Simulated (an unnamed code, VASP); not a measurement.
# One calculation of TiH3Br, two programs

INCAR

```
SYSTEM = TiH3Br
PREC = Accurate ; ENCUT = 600
EDIFF = 1E-7 ; ISMEAR = 0
SIGMA = 0.1 ; LREAL = .FALSE.
LASPH = .TRUE. ; NELM = 100
ALGO = Normal ; ISIF = 3
LWAVE = .FALSE. ; LCHARG = .FALSE.
GGA = PE ; IBRION = 2
NSW = 100 ; EDIFFG = -0.01
```

Contents of KPOINTS:

```
regular mesh
0
G
  12 12 12
  0 0 0
```

Contents of POSCAR:

```
TiH3Br
1.0
    2.4946209408      1.4402700717      2.4462865663
   -2.4946209408      1.4402700717      2.4462865663
    0.0000000000     -2.8805401433      2.4462865663
Ti H Br
1 3 1
Direct
    0.0000000000      0.0000000000      0.0000000000
    0.5000000000      0.0000000000      0.0000000000
    0.0000000000      0.5000000000      0.0000000000
    0.0000000000      0.0000000000      0.5000000000
    0.5000000000      0.5000000000      0.5000000000
```

Input for the unnamed code:

```yaml
crystal:
  lattice:
    - [2.4946209408, 1.4402700717, 2.4462865663]
    - [-2.4946209408, 1.4402700717, 2.4462865663]
    - [0.0, -2.8805401433, 2.4462865663]
  atoms:
    - { symbol: Ti, position: [0.0, 0.0, 0.0] }
    - { symbol: H, position: [0.5, 0.0, 0.0] }
    - { symbol: H, position: [0.0, 0.5, 0.0] }
    - { symbol: H, position: [0.0, 0.0, 0.5] }
    - { symbol: Br, position: [0.5, 0.5, 0.5] }
basis:
  ecutwfc: 420
kpoints:
  mp_grid: { grid: [12, 12, 12] }
hamiltonian:
  xc: pbe
scf:
  occupations: { method: gaussian, width: 0.1 }
output:
  forces: true
  stress: true
  eigenvalues: true
  write_density: true
  write_potential: true
  elf: true
  volumetric_format: npy
relax:
  adjacent_minimum: "off"
  f_tol: 0.01
  max_steps: 80
  cell: { stress_tol: 0.05 }
```

Change from the starting cell: species swapped into the NaNO3 type (R32, No. 155).

Alike in both runs: task relaxation of cell and atoms; functional PBE; k mesh 12 × 12 × 12; occupations gaussian, width 0.1 eV; no spin polarisation.

|  | VASP | unnamed code |
| --- | --- | --- |
| version | VASP 6.6.1 | unnamed code |
| potentials or method | VASP PAW PBE potentials, release 64 (Ti_sv, H, Br), cutoff 600 eV | scalar-relativistic, plane waves, PAW |
| valence electrons in the cell | 22 | 22 |

|  | VASP | unnamed code | unnamed code less VASP |
| --- | --- | --- | --- |
| gap on the k mesh at the Fermi level, each at its own relaxed structure (eV) | none | none | - |
| relaxed volume (Å³/atom) | 10.55 | 10.56 | +0.010 |
| relaxed cell length with the largest relative difference (Å) | 3.779 | 3.780 | +0.0006 |

A gap of «none» marks a metal or a gap that the smearing closes.

Noted on VASP's run: the relaxation stopped at its first step, so nothing moved.

How long it took:

|  | unnamed code | VASP |
| --- | --- | --- |
| wall time | 29 s | not given |
| run on | 1 thread | 1 core |
| processor | Intel Xeon Platinum 8488C (Sapphire Rapids) | AMD EPYC 9R45 (Zen 5) |
| launch command | `dft run input.yaml --threads 1 --pin off --max-ram 2560MiB --backend cpu --events-out ev --progress --plain --runs-dir out` | `mpirun -np 1 vasp_std > vasp.out` |

Each time is that of a single run on a host shared with other jobs, which can slow it. The unnamed code's time covers its whole relaxation, of 3 steps. The unnamed code was a development build. These times show the scale of the cost.
